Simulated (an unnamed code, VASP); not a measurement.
**Two plane-wave programs on Ge**

```
CELL_PARAMETERS angstrom
4.05821 0.00000 0.00000
-2.02910 3.51451 0.00000
0.00000 0.00000 6.69139
ATOMIC_POSITIONS crystal
Ge 0.00000 0.00000 0.00026
Ge 0.00000 0.00000 0.37474
Ge 0.33333 0.66667 0.50026
Ge 0.33333 0.66667 0.87474
```

Alike in both runs: functional PBE; k mesh 12 × 12 × 8; occupations gaussian, width 0.1 eV; no spin polarisation.

The unnamed code relaxed the structure, and its values are those at the end. VASP's run is a single point on that final structure, the one shown.

|  | VASP | unnamed code |
| --- | --- | --- |
| version | VASP 6.6.1 | unnamed code |
| potentials or method | VASP PAW PBE potentials, release 64 (Ge_d) | scalar-relativistic, plane waves, PAW |
| plane-wave cutoff (eV) | 520 | 420 |
| valence electrons in the cell | 56 | 56 |

|  | VASP | unnamed code | unnamed code less VASP |
| --- | --- | --- | --- |
| gap on the k mesh at the Fermi level (eV) | none | none | - |
| pressure (GPa) | -0.1 | 0.0 | +0.07 |

A gap of «none» marks a metal or a gap that the smearing closes.

Cost of the runs:

- unnamed code: 95 s of wall time on 1 thread of an Arm Neoverse V1, started by `dft run input.yaml --threads 1 --pin off --max-ram 2560MiB --backend cpu --events-out ev --progress --plain --runs-dir out`.

Each run was timed once on a host shared with other jobs, which can slow it. The unnamed code's time covers its whole relaxation, of 5 steps. The unnamed code was a development build. These times show the scale of the cost.
